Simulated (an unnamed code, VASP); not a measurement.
# Two plane-wave programs on ZnCd3Te2

```
Zn Cd Te
1.0
     5.91999    0.00000    0.00000
    -2.95999    5.12686    0.00000
     0.00000    0.00000    5.23797
Zn Cd Te
1 3 2
Cartesian
  0.0000 0.0000 2.6190
  2.9600 0.0000 2.6190
  -1.4800 2.5634 2.6190
  1.4800 2.5634 2.6190
  0.0000 3.4179 0.9211
  2.9600 1.7090 4.3169
```

Alike in both runs: task relaxation of cell and atoms; functional PBE; k mesh 3 × 3 × 4; occupations gaussian, width 0.1 eV; no spin polarisation.

|  | VASP | unnamed code |
| --- | --- | --- |
| version | VASP 6.6.1 | unnamed code |
| potentials or method | VASP PAW PBE potentials, release 64 (Zn, Cd, Te), cutoff 600 eV | scalar-relativistic, plane waves, PAW |
| valence electrons in the cell | 60 | 104 |

```tsv
	VASP	unnamed code	unnamed code less VASP
gap on the k mesh at the Fermi level, each at its own relaxed structure (eV)	none	none	-
relaxed volume (Å³/atom)	34.36	31.37	-2.982
relaxed length of the cell vector where the two differ most in proportion (Å)	4.324	5.152	+0.8275
```

A gap of «none» marks a metal or a gap that the smearing closes. One of these differences is far larger than is usual between the two programs; its cause wasn't traced. VASP's potentials hold 60 valence electrons a cell and the unnamed code's 104, so a difference there can come from the potentials and not from the codes.

The k mesh is coarse, so the values compare programs but aren't converged. Neither program's run includes spin-orbit coupling. Noted on VASP's run: the volume moved by over 15 %.

Cost of the runs:

|  | VASP | unnamed code |
| --- | --- | --- |
| wall time | not given | 187 s |
| run on | 1 core | 1 thread |
| processor | Intel Xeon Platinum 8488C (Sapphire Rapids) | Intel Xeon at 2.5 GHz (Skylake/Cascade Lake) |
| launch command | `mpirun -np 1 vasp_std > vasp.out` | `dft run input.yaml --threads 1 --pin off --max-ram 2560MiB --backend cpu --events-out ev --progress --plain --runs-dir out` |

Each time is that of a single run on a shared host, so it is rough. The unnamed code's time covers its whole relaxation, of 8 steps. The unnamed code was a development build. These times show the scale of the cost.
